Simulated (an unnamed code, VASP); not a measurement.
# Ta in VASP and in the unnamed code

```
CELL_PARAMETERS angstrom
-1.64000 1.64000 1.64000
1.64000 -1.64000 1.64000
1.64000 1.64000 -1.64000
ATOMIC_POSITIONS crystal
Ta 0.00000 0.00000 0.00000
```

Alike in both runs: task single point; functional LDA; k mesh 8 × 8 × 8; occupations gaussian, width 0.1 eV; no spin polarisation.

|  | VASP | unnamed code |
| --- | --- | --- |
| version | VASP 6.6.1 | unnamed code |
| potentials or method | VASP PAW LDA potentials, release 64 (Ta_pv) | scalar-relativistic, plane waves, PAW |
| plane-wave cutoff (eV) | 500 | 420 |
| valence electrons in the cell | 11 | 13 |

|  | VASP | unnamed code | unnamed code less VASP |
| --- | --- | --- | --- |
| gap on the k mesh at the Fermi level (eV) | none | none | - |
| pressure (GPa) | -5.8 | -6.7 | -0.89 |

LDA's correlation is that of Perdew and Zunger in VASP and of Perdew and Wang (1992) in the unnamed code. A gap of «none» marks a metal or a gap that the smearing closes. VASP's potentials hold 11 valence electrons a cell and the unnamed code's 13, so a difference there can come from the potentials and not from the codes.

Neither program's run includes spin-orbit coupling.

Time and hardware:

- unnamed code: 0.38 s of wall time on 2 threads of an AMD EPYC 7R13 (Zen 3), started by `dft run input.yaml --threads 2 --pin off --max-ram 32768MiB --backend cpu --events-out ev --progress --plain --runs-dir out`.

Each run was timed once on a shared host, so it is rough. A run may also have computed things that aren't shown. The unnamed code was a development build. These times show the scale of the cost.
